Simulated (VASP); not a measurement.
# Zn (Fd-3m) in VASP: notebook

Runs on Zn. Level: PBEsol. Tasks: relaxation of cell and atoms, single point.

All numbers are computed with VASP 6.6.1; they aren't measurements. Logs are shortened: lines on timing, memory, paths and dates and some standing lists are left out, and cuts for length are marked.

## 1. The cell of the first run

It takes space group Fd-3m (No. 227, cubic). The conventional cell has a = 5.176 Å, b = 5.176 Å, c = 5.176 Å, α = 90.00°, β = 90.00°, γ = 90.00°. Zn (site symmetry -43m) has 4 Zn at 2.24 Å within 3.0 Å.

This isn't the form of Zn at room conditions, which is hcp.

## 2. Relaxation of cell and atoms, PBEsol

File INCAR:

```
SYSTEM = Zn
PREC     = Accurate       ! precision mode
ENCUT    = 500            ! plane-wave cutoff, eV
EDIFF    = 1E-7           ! SCF threshold, eV
ISMEAR   = 0              ! smearing method
SIGMA    = 0.1            ! smearing width, eV
LREAL    = .FALSE.        ! projectors in reciprocal space
LASPH    = .TRUE.         ! aspherical terms in the spheres
NELM     = 120            ! most SCF steps
ALGO     = Normal         ! electronic algorithm
ISIF     = 3              ! what is computed and relaxed
LWAVE    = .FALSE.        ! write WAVECAR
LCHARG   = .FALSE.        ! write CHGCAR
GGA      = PS             ! functional
IBRION   = 2              ! ionic algorithm
NSW      = 90             ! ionic steps
EDIFFG   = -0.04          ! ionic threshold
GGA_COMPAT= .FALSE.      
NELMIN   = 4
```

File KPOINTS:

```
Automatic mesh
0
G
  6 6 6
  0 0 0
```

File POSCAR:

```
Zn
1.0
    0.0000000000      2.5878309705      2.5878309705
    2.5878309705      0.0000000000      2.5878309705
    2.5878309705      2.5878309705      0.0000000000
Zn
2
Direct
    0.5000000000      0.5000000000      0.5000000000
    0.7500000000      0.7500000000      0.7500000000
```

Potentials or basis: VASP PAW PBE potentials, release 64 (Zn).

Launch:

```sh
> cat potpaw_PBE.64/Zn/POTCAR > POTCAR
> mpirun -np 1 vasp_std > vasp.out
```

OUTCAR:

```text
SYSTEM = Zn
   PREC = Accurate
   ENCUT = 500
   EDIFF = 1E-7
   ISMEAR = 0
   LREAL = .FALSE.
   LASPH = .TRUE.
   NELM = 120
   ISIF = 3
   GGA = PS
   IBRION = 2
   NSW = 90
   EDIFFG = -0.04
   NELMIN = 4

 ion  position               nearest neighbor table
   1  0.500  0.500  0.500-   2 2.24   2 2.24   2 2.24   2 2.24
   2  0.750  0.750  0.750-   1 2.24   1 2.24   1 2.24   1 2.24

  LATTYP: Found a face centered cubic cell.
 ALAT       =     5.1756619410

  Lattice vectors:

 A1 = (   0.0000000000,   2.5878309705,   2.5878309705)
 A2 = (   2.5878309705,   0.0000000000,   2.5878309705)
 A3 = (   2.5878309705,   2.5878309705,   0.0000000000)

Analysis of symmetry for initial positions (statically):
=====================================================================
 Subroutine PRICEL returns:
 Original cell was already a primitive cell.

 Routine SETGRP: Setting up the symmetry group for a
 face centered cubic supercell.

 Subroutine GETGRP returns: Found 48 space group operations
 (whereof 24 operations were pure point group operations)
 out of a pool of 48 trial point group operations.

The static configuration has the point symmetry T_d .
 The point group associated with its full space group is O_h .

Analysis of symmetry for dynamics (positions and initial velocities):
=====================================================================
 Subroutine PRICEL returns:
 Original cell was already a primitive cell.

 Routine SETGRP: Setting up the symmetry group for a
 face centered cubic supercell.

 Subroutine GETGRP returns: Found 48 space group operations
 (whereof 24 operations were pure point group operations)
 out of a pool of 48 trial point group operations.

The dynamic configuration has the point symmetry T_d .
 The point group associated with its full space group is O_h .

 Subroutine INISYM returns: Found 48 space group operations
 (whereof 24 operations are pure point group operations),
 and found     1 'primitive' translations

----------------------------------------------------------------------------------------

                                     Primitive cell

  volume of cell :      34.6607

  direct lattice vectors                    reciprocal lattice vectors
     0.000000000  2.587830971  2.587830971    -0.193212001  0.193212001  0.193212001
     2.587830971  0.000000000  2.587830971     0.193212001 -0.193212001  0.193212001
     2.587830971  2.587830971  0.000000000     0.193212001  0.193212001 -0.193212001

  length of vectors
     3.659745656  3.659745656  3.659745656     0.334653002  0.334653002  0.334653002

  position of ions in fractional coordinates (direct lattice)
     0.500000000  0.500000000  0.500000000
     0.750000000  0.750000000  0.750000000

  ion indices of the primitive-cell ions
   primitive index   ion index
                 1           1
                 2           2

----------------------------------------------------------------------------------------

 KPOINTS: Automatic mesh

Automatic generation of k-mesh.
 Grid dimensions read from file:
 generate k-points for:    6    6    6

 Generating k-lattice:

  Cartesian coordinates                     Fractional coordinates (reciprocal lattice)
    -0.032202000  0.032202000  0.032202000     0.166666667  0.000000000  0.000000000
     0.032202000 -0.032202000  0.032202000     0.000000000  0.166666667  0.000000000
     0.032202000  0.032202000 -0.032202000     0.000000000  0.000000000  0.166666667

  Length of vectors
[... 59 lines left out ...]
   EMIN   =  10.00;   EMAX   =-10.00  energy-range for DOS
   EFERMI =   0.00;   METHOD = LEGACY
   ISMEAR =     0;   SIGMA  =   0.10  broadening in eV -4-tet -1-fermi 0-gaus
   EFERMI_NEDOS =   21; number of points for ismear=-14 and -15
   IALGO  =     38    algorithm
   IMIX   =      4    mixing-type and parameters
     AMIX     =   0.40;   BMIX     =  1.00
     AMIX_MAG =   1.60;   BMIX_MAG =  1.00
  volume/ion in A,a.u.               =      17.33       116.95
  Fermi-wavevector in a.u.,A,eV,Ry     =   1.448325  2.736937 28.540194  2.097645
  Thomas-Fermi vector in A             =   2.566179
   LORBIT       =      0    0 simple, 1 ext, 2 COOP (PROOUT), +10 PAW based schemes
   GGA     = PS    functional components
   LHFCALC =     F    Hartree Fock is set to
   AEXX    =    0.0000 exact exchange contribution
   IVDW    =     0    specifies the selected vdW correction
   LEPSILON=     F    determine dielectric tensor
   LRPA    =     F    only Hartree local field effects (RPA)
 conjugate gradient relaxation of ions
 non-spin polarized calculation
 Gauss-broadening in eV      SIGMA  =   0.10
  energy-cutoff  :      500.00
  volume of cell :       34.66
 maximum number of plane-waves:       899
   NGX = 13   NGY = 13   NGZ = 13

--------------------------------------- Ionic step        1  -------------------------------------------

 number of electron      23.9999976 magnetization

 Free energy of the ion-electron system (eV)
  ---------------------------------------------------
  ext. energy  EPLUGINS =         0.00000000
  ---------------------------------------------------
  free energy    TOTEN  =        -1.37348750 eV

  energy without entropy =       -1.35923399  energy(sigma->0) =       -1.36636075

 E-fermi :   1.7486     XC(G=0): -10.7898

 val. band max:        1.7343787020   @ k =  -0.3333   0.3333   0.1667
 cond. band min:       1.7723890176   @ k =   0.5000   0.3333   0.0000
 fundamental gap:      0.0380103156
 Fermi energy:         1.7486275383

 k-point     1 :       0.0000    0.0000    0.0000
  band No.  band energies     occupation
      1      -7.6790      2.00000
      2      -6.5952      2.00000
      3      -6.5952      2.00000
      4      -6.5952      2.00000
      5      -6.5449      2.00000
      6      -6.5449      2.00000
[... 281 lines left out ...]
      3      -6.4083      2.00000
      4      -6.4082      2.00000
      5      -5.9403      2.00000
      6      -5.9403      2.00000
[... 8 lines left out ...]
     15       9.9265      0.00000
     16       9.9265      0.00000

------------------------ aborting loop because EDIFF is reached ----------------------------------------

  FORCE on cell =-STRESS in cart. coord.  units (eV):
  Direction    XX          YY          ZZ          XY          YZ          ZX
  --------------------------------------------------------------------------------------
  -------------------------------------------------------------------------------------
  Total        4.2066522      4.2066522      4.2066522      0.0000000      0.0000000      0.0000000
  in kB      194.4506818    194.4506818    194.4506818      0.0000000      0.0000000      0.0000000
  external PRESSURE =     194.4506818 kB  Pullay stress =       0.0000000 kB

 VOLUME and BASIS-vectors are now :
 -----------------------------------------------------------------------------
  energy-cutoff  :      500.00
  volume of cell :       34.66
      direct lattice vectors                 reciprocal lattice vectors
     0.000000000  2.587830971  2.587830971    -0.193212001  0.193212001  0.193212001
     2.587830971  0.000000000  2.587830971     0.193212001 -0.193212001  0.193212001
     2.587830971  2.587830971  0.000000000     0.193212001  0.193212001 -0.193212001

 POSITION                                       TOTAL-FORCE (eV/Angst)
 -----------------------------------------------------------------------------------
      2.58783      2.58783      2.58783         0.000000      0.000000     -0.000000
      3.88175      3.88175      3.88175        -0.000000     -0.000000      0.000000
 -----------------------------------------------------------------------------------
    total drift:                                0.000000      0.000000      0.000000

  FREE ENERGIE OF THE ION-ELECTRON SYSTEM (eV)
  ---------------------------------------------------
  free  energy   TOTEN  =        -1.3734875047 eV

  energy  without entropy=       -1.3592339891  energy(sigma->0) =       -1.36636075

--------------------------------------- Ionic step        2  -------------------------------------------

 number of electron      24.0000029 magnetization

 Free energy of the ion-electron system (eV)
  ---------------------------------------------------
  ext. energy  EPLUGINS =         0.00000000
  ---------------------------------------------------
  free energy    TOTEN  =        -1.87921584 eV

  energy without entropy =       -1.86593046  energy(sigma->0) =       -1.87257315

 E-fermi :   0.4697     XC(G=0):  -9.4017

 val. band max:        0.2927613453   @ k =  -0.3333   0.3333   0.1667
 cond. band min:       0.5094229769   @ k =  -0.3333   0.5000   0.1667
 fundamental gap:      0.2166616316
 Fermi energy:         0.4697244811

 k-point     1 :       0.0000    0.0000    0.0000
  band No.  band energies     occupation
      1      -7.4748      2.00000
      2      -7.2236      2.00000
      3      -7.2236      2.00000
      4      -7.2236      2.00000
      5      -7.1776      2.00000
      6      -7.1776      2.00000
[... 281 lines left out ...]
      3      -7.1013      2.00000
      4      -7.1013      2.00000
      5      -6.8000      2.00000
      6      -6.8000      2.00000
[... 8 lines left out ...]
     15       7.1277      0.00000
     16       7.1277      0.00000

------------------------ aborting loop because EDIFF is reached ----------------------------------------

  FORCE on cell =-STRESS in cart. coord.  units (eV):
  Direction    XX          YY          ZZ          XY          YZ          ZX
  --------------------------------------------------------------------------------------
  -------------------------------------------------------------------------------------
  Total       -0.0708775     -0.0708775     -0.0708775     -0.0000000      0.0000000     -0.0000000
  in kB       -2.4516783     -2.4516783     -2.4516783     -0.0000000      0.0000000     -0.0000000
  external PRESSURE =      -2.4516783 kB  Pullay stress =       0.0000000 kB

 VOLUME and BASIS-vectors are now :
 -----------------------------------------------------------------------------
  energy-cutoff  :      500.00
  volume of cell :       46.32
      direct lattice vectors                 reciprocal lattice vectors
     0.000000000  2.850418263  2.850418263    -0.175412853  0.175412853  0.175412853
     2.850418263 -0.000000000  2.850418263     0.175412853 -0.175412853  0.175412853
     2.850418263  2.850418263  0.000000000     0.175412853  0.175412853 -0.175412853

 POSITION                                       TOTAL-FORCE (eV/Angst)
 -----------------------------------------------------------------------------------
      2.85042      2.85042      2.85042        -0.000000     -0.000000     -0.000000
      4.27563      4.27563      4.27563         0.000000      0.000000      0.000000
 -----------------------------------------------------------------------------------
    total drift:                                0.000000      0.000000      0.000000

  FREE ENERGIE OF THE ION-ELECTRON SYSTEM (eV)
  ---------------------------------------------------
  free  energy   TOTEN  =        -1.8792158437 eV

  energy  without entropy=       -1.8659304618  energy(sigma->0) =       -1.87257315

 reached required accuracy - stopping structural energy minimisation
```

Wall time 28 s (1 thread of Intel Xeon (Emerald Rapids), shared host); peak memory 0.15 GiB.

What came out:

```yaml
Free_energy: -1.8792 eV
Relaxed_volume: 23.16 Å³/atom
Relaxed_cell: a = 4.031 Å, b = 4.031 Å, c = 4.031 Å, α = 60.00°, β = 60.00°, γ = 60.00°
Space_group_after_relaxing_to_0.1_Å: Fd-3m (No. 227)
Energy_gained_by_relaxing: 252.9 meV/atom
Ionic_steps: 2
Pressure_after_relaxing: -0.2 GPa
Band_gap_on_the_k_mesh: zero (bands 12 and 13 overlap by 6.26 eV)
```

The path:
```csv
step,energy change (eV),largest force (eV/Å),pressure (GPa),volume (Å³)
1,0.0000,0.0000,19.45,34.66
2,-0.5057,0.0000,-0.25,46.32
```

Final structure:
```xyz
2
Lattice="0.0000 2.8504 2.8504 2.8504 0.0000 2.8504 2.8504 2.8504 0.0000" Properties=species:S:1:pos:R:3 pbc="T T T"
Zn    2.8504    2.8504    2.8504
Zn    4.2756    4.2756    4.2756
```

Caveat: the volume moved by over 15 % at a fixed basis, so the end points are rough; the PAW data sets were made with another functional, which shifts forces and pressure a little.

## 3. Single point, PBEsol

File INCAR:

```
SYSTEM = Zn
PREC = Accurate
ENCUT = 500
EDIFF = 1E-6
ISMEAR = 0
SIGMA = 0.1
LREAL = .False.
LASPH = .True.
NELM = 120
ALGO = Normal
ISIF = 2
LWAVE = .False.
LCHARG = .False.
GGA = PS
NBANDS = 19
GGA_COMPAT = .False.
```

File KPOINTS:

```
regular mesh
0
Gamma
  6 6 6
  0 0 0
```

POSCAR is that of step 2.

Potentials or basis: VASP PAW PBE potentials, release 64 (Zn).

Launch:

```sh
> cat potpaw_PBE.64/Zn/POTCAR > POTCAR
> mpirun -np 1 vasp_std > vasp.out
```

OUTCAR:

```text
SYSTEM = Zn
   PREC = Accurate
   ENCUT = 500
   EDIFF = 1E-6
   ISMEAR = 0
   LREAL = .False.
   LASPH = .True.
   NELM = 120
   ISIF = 2
   GGA = PS

 ion  position               nearest neighbor table
   1  0.500  0.500  0.500-   2 2.24   2 2.24   2 2.24   2 2.24
   2  0.750  0.750  0.750-   1 2.24   1 2.24   1 2.24   1 2.24

  LATTYP: Found a face centered cubic cell.
 ALAT       =     5.1756619410

  Lattice vectors:

 A1 = (   0.0000000000,   2.5878309705,   2.5878309705)
[... 528 lines left out ...]

------------------------ aborting loop because EDIFF is reached ----------------------------------------

  FORCE on cell =-STRESS in cart. coord.  units (eV):
  Direction    XX          YY          ZZ          XY          YZ          ZX
  --------------------------------------------------------------------------------------
  -------------------------------------------------------------------------------------
  Total        4.2105873      4.2105873      4.2105873      0.0000000      0.0000000      0.0000000
  in kB      194.6325800    194.6325800    194.6325800      0.0000000      0.0000000      0.0000000
  external PRESSURE =     194.6325800 kB  Pullay stress =       0.0000000 kB

 VOLUME and BASIS-vectors are now :
 -----------------------------------------------------------------------------
  energy-cutoff  :      500.00
  volume of cell :       34.66
      direct lattice vectors                 reciprocal lattice vectors
     0.000000000  2.587830971  2.587830971    -0.193212001  0.193212001  0.193212001
     2.587830971  0.000000000  2.587830971     0.193212001 -0.193212001  0.193212001
     2.587830971  2.587830971  0.000000000     0.193212001  0.193212001 -0.193212001

 POSITION                                       TOTAL-FORCE (eV/Angst)
 -----------------------------------------------------------------------------------
      2.58783      2.58783      2.58783         0.000000      0.000000      0.000000
      3.88175      3.88175      3.88175        -0.000000     -0.000000     -0.000000
 -----------------------------------------------------------------------------------
    total drift:                                0.000000      0.000000      0.000000

  FREE ENERGIE OF THE ION-ELECTRON SYSTEM (eV)
  ---------------------------------------------------
  free  energy   TOTEN  =        -1.3734880165 eV

  energy  without entropy=       -1.3592343643  energy(sigma->0) =       -1.36636119
```

stdout:

```text
POSCAR found type information on POSCAR Zn
 POSCAR found :  1 types and       2 ions
 scaLAPACK will be used
 -----------------------------------------------------------------------------
|                                                                             |
|                                                                             |
|     You enforced a specific xc type in the INCAR file but a different       |
|     I HOPE YOU KNOW WHAT YOU ARE DOING!                                     |
|                                                                             |
 -----------------------------------------------------------------------------

 LDA part: xc-table for (Slater+PW92), standard interpolation
 POSCAR, INCAR and KPOINTS ok, starting setup
 FFT: planning ... GRIDC
 FFT: planning ... GRID_SOFT
 FFT: planning ... GRID
 WAVECAR not read
 entering main loop
```

Run time: 11 s. Hardware: 1 thread of Intel Xeon 8481C, shared host; peak memory 0.15 GiB.

Results:

| Quantity | Value |
| --- | --- |
| Free energy | -1.3735 eV |
| Pressure | 19.5 GPa |
| Band gap on the k mesh | zero (bands 12 and 13 overlap by 8.34 eV) |

Caveat: the cell stands under pressure; the PAW data sets were made with another functional, which shifts forces and pressure a little.

The gap in the log of VASP goes by the Fermi energy; the results here count the filled bands.